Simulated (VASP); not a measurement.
# Ni (Fm-3m) in VASP: a series of runs

Runs on Ni. Level: PBE. Tasks: single point.

All numbers are computed with VASP 6.6.1; they aren't measurements. Logs are shortened: lines on timing, memory, paths and dates and some standing lists are left out, and cuts for length are marked.

### Step 1. The cell of the first run

It takes space group Fm-3m (No. 225, cubic). The conventional cell has a = 3.543 Å, b = 3.543 Å, c = 3.543 Å, α = 90.00°, β = 90.00°, γ = 90.00°. Ni (site symmetry m-3m) has 12 Ni at 2.51 Å within 3.3 Å.

### Step 2. Single point, PBE

INCAR

```
PREC     = Accurate       # precision mode
ENCUT    = 520            # plane-wave cutoff, eV
EDIFF    = 1E-7           # SCF threshold, eV
ISMEAR   = -1             # smearing method
SIGMA    = 0.05           # smearing width, eV
LREAL    = F              # projectors in reciprocal space
LASPH    = T              # aspherical terms in the spheres
NELM     = 60             # most SCF steps
ALGO     = Normal         # electronic algorithm
ISIF     = 2              # what is computed and relaxed
LWAVE    = F              # write WAVECAR
LCHARG   = F              # write CHGCAR
GGA      = PE             # functional
NBANDS   = 11             # bands
```

KPOINTS

```
Automatic mesh
0
Gamma
  14 14 14
```

POSCAR

```
Ni
1.0
    0.0000000000      1.7716500000      1.7716500000
    1.7716500000      0.0000000000      1.7716500000
    1.7716500000      1.7716500000      0.0000000000
Ni
1
Direct
    0.0000000000      0.0000000000      0.0000000000
```

Potentials or basis: VASP PAW PBE potentials, release 64 (Ni).

On the command line:

```console
$ cat potpaw_PBE.64/Ni/POTCAR > POTCAR
$ mpirun -np 1 vasp_std > vasp.out
```

OUTCAR:

```text
PREC = Accurate
   ENCUT = 520
   EDIFF = 1E-7
   ISMEAR = -1
   LREAL = F
   LASPH = T
   NELM = 60
   ISIF = 2
   GGA = PE

 ion  position               nearest neighbor table
   1  0.000  0.000  0.000-

  LATTYP: Found a face centered cubic cell.
 ALAT       =     3.5433000000

  Lattice vectors:

 A1 = (   0.0000000000,   1.7716500000,   1.7716500000)
 A2 = (   1.7716500000,   0.0000000000,   1.7716500000)
 A3 = (   1.7716500000,   1.7716500000,   0.0000000000)

Analysis of symmetry for initial positions (statically):
=====================================================================
 Subroutine PRICEL returns:
 Original cell was already a primitive cell.

 Routine SETGRP: Setting up the symmetry group for a
 face centered cubic supercell.

 Subroutine GETGRP returns: Found 48 space group operations
 (whereof 48 operations were pure point group operations)
 out of a pool of 48 trial point group operations.

The static configuration has the point symmetry O_h .

Analysis of symmetry for dynamics (positions and initial velocities):
=====================================================================
 Subroutine PRICEL returns:
 Original cell was already a primitive cell.

 Routine SETGRP: Setting up the symmetry group for a
 face centered cubic supercell.

 Subroutine GETGRP returns: Found 48 space group operations
 (whereof 48 operations were pure point group operations)
 out of a pool of 48 trial point group operations.

The dynamic configuration has the point symmetry O_h .

 Subroutine INISYM returns: Found 48 space group operations
 (whereof 48 operations are pure point group operations),
 and found     1 'primitive' translations

----------------------------------------------------------------------------------------

                                     Primitive cell

  volume of cell :      11.1215

  direct lattice vectors                    reciprocal lattice vectors
     0.000000000  1.771650000  1.771650000    -0.282222787  0.282222787  0.282222787
     1.771650000  0.000000000  1.771650000     0.282222787 -0.282222787  0.282222787
     1.771650000  1.771650000  0.000000000     0.282222787  0.282222787 -0.282222787

  length of vectors
     2.505491458  2.505491458  2.505491458     0.488824206  0.488824206  0.488824206

  position of ions in fractional coordinates (direct lattice)
     0.000000000  0.000000000  0.000000000

  ion indices of the primitive-cell ions
   primitive index   ion index
                 1           1

----------------------------------------------------------------------------------------

 KPOINTS: Automatic mesh

Automatic generation of k-mesh.
 Grid dimensions read from file:
 generate k-points for:   14   14   14

 Generating k-lattice:

  Cartesian coordinates                     Fractional coordinates (reciprocal lattice)
    -0.020158770  0.020158770  0.020158770     0.071428571  0.000000000  0.000000000
     0.020158770 -0.020158770  0.020158770     0.000000000  0.071428571  0.000000000
     0.020158770  0.020158770 -0.020158770     0.000000000  0.000000000  0.071428571

  Length of vectors
     0.034916015  0.034916015  0.034916015

  Shift w.r.t. Gamma in fractional coordinates (k-lattice)
     0.000000000  0.000000000  0.000000000

 Subroutine IBZKPT returns following result:
 ===========================================

 Found    104 irreducible k-points:

 Following reciprocal coordinates:
            Coordinates               Weight
  0.000000  0.000000  0.000000      1.000000
  0.071429  0.000000  0.000000      8.000000
  0.142857  0.000000  0.000000      8.000000
  0.214286  0.000000  0.000000      8.000000
  0.285714  0.000000  0.000000      8.000000
  0.357143  0.000000  0.000000      8.000000
[... 16 lines left out ...]
  0.214286  0.142857  0.000000     24.000000
  0.285714  0.142857  0.000000     24.000000
 [... further k-points ...]
   k-points           NKPTS =    104   k-points in BZ     NKDIM =    104   number of bands    NBANDS=     11
   number of dos      NEDOS =    301   number of ions     NIONS =      1
   total plane-waves  NPLWV =   8000
   dimension x,y,z NGX =    20 NGY =   20 NGZ =   20
   dimension x,y,z NGXF=    40 NGYF=   40 NGZF=   40
   ions per type =               1
   NGX,Y,Z   is equivalent  to a cutoff of  13.27, 13.27, 13.27 a.u.
   NGXF,Y,Z  is equivalent  to a cutoff of  26.54, 26.54, 26.54 a.u.
 SYSTEM =  unknown system
   PREC   = accura    normal or accurate (medium, high low for compatibility)
   ISTART =      0    job   : 0-new  1-cont  2-samecut
   ICHARG =      2    charge: 1-file 2-atom 10-const
   ISPIN  =      1    spin polarized calculation?
   LNONCOLLINEAR =      F non collinear calculations
   LSORBIT =      F    spin-orbit coupling
   LASPH  =      T    aspherical Exc in radial PAW
   ENCUT  =  520.0 eV  38.22 Ry    6.18 a.u.   4.66  4.66  4.66*2*pi/ulx,y,z
   NELM   =     60;   NELMIN=  2; NELMDL= -5     # of ELM steps
   EDIFF  = 0.1E-06   stopping-criterion for ELM
   LREAL  =      F    real-space projection
   EDIFFG = 0.1E-05   stopping-criterion for IOM
   NSW    =      0    number of steps for IOM
   IBRION =     -1    ionic relax: 0-MD 1-quasi-New 2-CG
   NFREE  =      0    steps in history (QN), initial steepest desc. (CG)
   ISIF   =      2    stress and relaxation
   ISYM   =      2    0-nonsym 1-usesym 2-fastsym
   POTIM  = 0.5000    time-step for ionic-motion
   TEBEG  =    0.0;   TEEND  =   0.0 temperature during run
   PSTRESS=    0.0 pullay stress
   NELECT =      10.0000    total number of electrons
   NUPDOWN=      -1.0000    fix difference up-down
   EMIN   =  10.00;   EMAX   =-10.00  energy-range for DOS
   EFERMI =   0.00;   METHOD = LEGACY
   ISMEAR =    -1;   SIGMA  =   0.05  broadening in eV -4-tet -1-fermi 0-gaus
   EFERMI_NEDOS =   21; number of points for ismear=-14 and -15
   IALGO  =     38    algorithm
   IMIX   =      4    mixing-type and parameters
     AMIX     =   0.40;   BMIX     =  1.00
     AMIX_MAG =   1.60;   BMIX_MAG =  1.00
  volume/ion in A,a.u.               =      11.12        75.05
  Fermi-wavevector in a.u.,A,eV,Ry     =   1.580108  2.985972 33.970248  2.496743
  Thomas-Fermi vector in A             =   2.680386
   LORBIT       =      0    0 simple, 1 ext, 2 COOP (PROOUT), +10 PAW based schemes
   GGA     = PE    functional components
   LHFCALC =     F    Hartree Fock is set to
   AEXX    =    0.0000 exact exchange contribution
   IVDW    =     0    specifies the selected vdW correction
   LEPSILON=     F    determine dielectric tensor
   LRPA    =     F    only Hartree local field effects (RPA)
 non-spin polarized calculation
  energy-cutoff  :      520.00
  volume of cell :       11.12
 maximum number of plane-waves:       310
   NGX =  9   NGY =  9   NGZ =  9

 number of electron      10.0000009 magnetization

 Free energy of the ion-electron system (eV)
  ---------------------------------------------------
  ext. energy  EPLUGINS =         0.00000000
  ---------------------------------------------------
  free energy    TOTEN  =        -5.42315298 eV

  energy without entropy =       -5.39141723  energy(sigma->0) =       -5.40728511

 E-fermi :   8.8560     XC(G=0): -13.1258

 val. band max:        8.8557306221   @ k =  -0.1429   0.2143   0.0714
 cond. band min:       8.8560194649   @ k =   0.5000   0.0714   0.0000
 fundamental gap:      0.0002888428
 Fermi energy:         8.8559521763

 k-point     1 :       0.0000    0.0000    0.0000
  band No.  band energies     occupation
      1       0.1923      2.00000
      2       7.0787      2.00000
      3       7.0787      2.00000
      4       7.0787      2.00000
      5       8.1391      2.00000
      6       8.1391      2.00000
      7      32.5214      0.00000
      8      36.2868      0.00000
      9      36.2868      0.00000
     10      36.2868      0.00000
     11      39.2163      0.00000

 k-point     2 :       0.0714    0.0000    0.0000
  band No.  band energies     occupation
      1       0.3886      2.00000
      2       7.0265      2.00000
      3       7.1221      2.00000
      4       7.1221      2.00000
      5       8.1209      2.00000
      6       8.1209      2.00000
      7      31.7928      0.00000
      8      34.2808      0.00000
      9      35.8428      0.00000
     10      35.8428      0.00000
     11      39.8830      0.00000

 k-point     3 :       0.1429    0.0000    0.0000
  band No.  band energies     occupation
      1       0.9639      2.00000
      2       6.8935      2.00000
      3       7.2217      2.00000
      4       7.2217      2.00000
      5       8.0959      2.00000
      6       8.0959      2.00000
      7      28.7384      0.00000
      8      33.3962      0.00000
      9      35.0846      0.00000
     10      35.0846      0.00000
     11      40.3397      0.00000

 k-point     4 :       0.2143    0.0000    0.0000
  band No.  band energies     occupation
      1       1.8678      2.00000
      2       6.7522      2.00000
      3       7.2845      2.00000
      4       7.2845      2.00000
      5       8.1517      2.00000
      6       8.1517      2.00000
      7      25.1087      0.00000
      8      32.9130      0.00000
      9      34.4243      0.00000
     10      34.4243      0.00000
     11      40.4672      0.00000
[... 239 lines left out ...]
 k-point    22 :       0.1429    0.1429    0.0000
  band No.  band energies     occupation
      1       1.2160      2.00000
      2       6.7217      2.00000
      3       7.3657      2.00000
      4       7.3657      2.00000
      5       7.8249      2.00000
      6       8.2672      1.99998
      7      30.9961      0.00000
      8      31.7880      0.00000
      9      31.7880      0.00000
     10      33.0771      0.00000
     11      39.1703      0.00000

 k-point    23 :       0.2143    0.1429    0.0000
  band No.  band energies     occupation
      1       1.8796      2.00000
      2       6.5505      2.00000
      3       7.4296      2.00000
      4       7.4980      2.00000
      5       7.8051      2.00000
      6       8.3414      1.99993
      7      28.0192      0.00000
      8      30.6330      0.00000
      9      31.2790      0.00000
     10      33.4325      0.00000
     11      37.5143      0.00000

 k-point    24 :       0.2857    0.1429    0.0000
  band No.  band energies     occupation
      1       2.8207      2.00000
      2       6.4055      2.00000
      3       7.2604      2.00000
      4       7.5505      2.00000
      5       8.1342      2.00000
      6       8.4855      1.99879
      7      24.4157      0.00000
      8      29.8325      0.00000
      9      30.5895      0.00000
     10      33.1881      0.00000
     11      38.1224      0.00000

 [... further k-points ...]
[... 5 lines left out ...]
  --------------------------------------------------------------------------------------
  -------------------------------------------------------------------------------------
  Total       -0.3420201     -0.3420201     -0.3420201      0.0000000      0.0000000      0.0000000
  in kB      -49.2718011    -49.2718011    -49.2718011      0.0000000      0.0000000      0.0000000
  external PRESSURE =     -49.2718011 kB  Pullay stress =       0.0000000 kB

 VOLUME and BASIS-vectors are now :
 -----------------------------------------------------------------------------
  energy-cutoff  :      520.00
  volume of cell :       11.12
      direct lattice vectors                 reciprocal lattice vectors
     0.000000000  1.771650000  1.771650000    -0.282222787  0.282222787  0.282222787
     1.771650000  0.000000000  1.771650000     0.282222787 -0.282222787  0.282222787
     1.771650000  1.771650000  0.000000000     0.282222787  0.282222787 -0.282222787

 POSITION                                       TOTAL-FORCE (eV/Angst)
 -----------------------------------------------------------------------------------
      0.00000      0.00000      0.00000         0.000000     -0.000000      0.000000
 -----------------------------------------------------------------------------------
    total drift:                                0.000000      0.000000      0.000000

  FREE ENERGIE OF THE ION-ELECTRON SYSTEM (eV)
  ---------------------------------------------------
  free  energy   TOTEN  =        -5.4231529833 eV

  energy  without entropy=       -5.3914172305  energy(sigma->0) =       -5.40728511
```

It took 14 s on 1 thread of Intel Xeon Platinum 8259CL at 2.50GHz (Skylake/Cascade Lake), shared host; peak memory 0.13 GiB.

What came out:

```yaml
Free_energy: -5.4232 eV
Pressure: -4.9 GPa
Band_gap_on_the_k_mesh: zero (band 5 reaches 9.03 eV, above the bottom of band 6 at 8.10 eV)
```

Caveat: the run has no spin polarisation.

### Step 3. Single point, PBE

INCAR

```
SYSTEM = Ni
ALGO = Normal
EDIFF = 1E-7
ENCUT = 520
GGA = PE
ISIF = 2
ISMEAR = -1
LASPH = .True.
LCHARG = .False.
LREAL = .False.
LWAVE = .False.
NBANDS = 11
NELM = 100
PREC = Accurate
SIGMA = 0.05
```

KPOINTS

```
k-points
0
Gamma
  14 14 14
  0 0 0
```

POSCAR is that of step 2.

Potentials or basis: VASP PAW PBE potentials, release 64 (Ni).

On the command line:

```console
$ cat potpaw_PBE.64/Ni/POTCAR > POTCAR
$ mpirun -np 1 vasp_std > vasp.out
```

Run time: 16 s. Hardware: 1 thread of Intel Xeon Platinum 8259CL at 2.50GHz (Skylake/Cascade Lake), shared host; peak memory 0.13 GiB.

The run converged. Its results:

```yaml
Free_energy: -5.4232 eV
Pressure: -4.9 GPa
Band_gap_on_the_k_mesh: zero (band 5 reaches 9.03 eV, above the bottom of band 6 at 8.10 eV)
```

Levels at points of the mesh, in eV from the Fermi level:
```csv
k point,band 2,band 3,band 4,band 5,band 6,band 7,band 8,band 9
"(0.00, 0.00, 0.00)",-1.78,-1.78,-1.78,-0.72,-0.72,23.67,27.43,27.43
"(0.50, 0.00, 0.00)",-1.82,-1.82,-0.07,0.00,0.00,5.93,22.17,24.55
"(0.50, 0.50, 0.00)",-3.55,-0.02,0.17,0.17,2.63,9.36,14.84,14.84
```

Caveat: the run has no spin polarisation.

### Step 4. Single point, PBE

INCAR

```
PREC = Accurate
ENCUT = 520
EDIFF = 1E-6
ISMEAR = -5
SIGMA = 0.1
LREAL = F
LASPH = T
NELM = 60
ALGO = Normal
ISIF = 2
LWAVE = F
LCHARG = T
GGA = PE
LELF = T
LVHAR = T
NBANDS = 11
```

KPOINTS

```
Automatic mesh
0
Gamma
  14 14 14
```

POSCAR is that of step 3.

On the command line:

```console
$ cat potpaw_PBE.64/Ni/POTCAR > POTCAR
$ mpirun -np 1 vasp_std > vasp.out
```

It took 14 s on 1 thread of Intel Xeon Platinum 8259CL at 2.50GHz (Skylake/Cascade Lake), shared host; peak memory 0.13 GiB.

Results (log left out):

| Property | Result |
| --- | --- |
| Free energy | -5.4087 eV |
| Pressure | -5.3 GPa |
| Band gap on the k mesh | zero (band 5 reaches 9.04 eV, above the bottom of band 6 at 8.10 eV) |

Levels at points of the mesh, in eV from the Fermi level:
| k point | band 1 | band 2 | band 3 | band 4 | band 5 | band 6 | band 7 | band 8 | band 9 | band 10 |
| --- | --- | --- | --- | --- | --- | --- | --- | --- | --- | --- |
| (0.00, 0.00, 0.00) | -8.66 | -1.77 | -1.77 | -1.77 | -0.70 | -0.70 | 23.67 | 27.44 | 27.44 | 27.44 |
| (0.50, 0.00, 0.00) | -4.27 | -1.81 | -1.81 | -0.07 | 0.01 | 0.01 | 5.94 | 22.18 | 24.56 | 24.56 |
| (0.50, 0.50, 0.00) | -4.11 | -3.54 | 0.00 | 0.19 | 0.19 | 2.63 | 9.37 | 14.84 | 14.84 | 19.76 |

Caveat: the run has no spin polarisation; tetrahedron occupations give inexact forces and stress in metals.
